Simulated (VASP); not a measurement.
Fe: single point with LDA

Crystal: Fe.

```
CELL_PARAMETERS angstrom
2.38982 0.00000 0.00000
-1.19491 2.06964 0.00000
0.00000 0.00000 3.78136
ATOMIC_POSITIONS crystal
Fe 0.33333 0.66667 0.25000
Fe 0.66667 0.33333 0.75000
```

This isn't the form of Fe at room conditions, which is bcc.

* Program: VASP 6.6.1
* Task: single point
* Functional: LDA
* Potentials or basis: VASP PAW LDA potentials, release 64 (Fe)
* Cutoff: 520 eV
* k mesh: 22 × 22 × 12
* Occupations: gaussian, width 0.05 eV
* Spin: no spin polarisation
* Dipole correction: no
* Further INCAR settings: ALGO = Normal; EDIFF = 1e-06; NBANDS = 15

```json
{
 "Pressure": "7.1 GPa",
 "Band gap on the k mesh": "zero (bands 8 and 9 overlap by 2.15 eV)"
}
```

Stress tensor (GPa, compression positive):
```
7.14 0.00 0.00
0.00 7.14 0.00
0.00 0.00 6.92
```

Levels at points of the mesh, in eV from the Fermi level:
```tsv
k point	band 6	band 7	band 8	band 9	band 10	band 11
(0.00, 0.00, 0.00)	-1.35	-1.35	-0.96	-0.96	0.64	0.81
(0.50, 0.00, 0.00)	-1.71	-1.21	0.94	1.20	1.24	3.02
(0.00, 0.00, 0.50)	-2.02	-2.02	-2.02	0.37	0.37	0.37
(0.50, 0.00, 0.50)	-0.74	0.15	0.15	1.10	1.10	2.77
```

Wall time 110 s on 1 thread of Intel Xeon 8259CL, with other jobs on the host, peak memory 0.19 GiB.

Caveat: the cell stands under pressure; the run has no spin polarisation. Spin polarisation is off, so any magnetic state and its effect on volume and gap are missing.
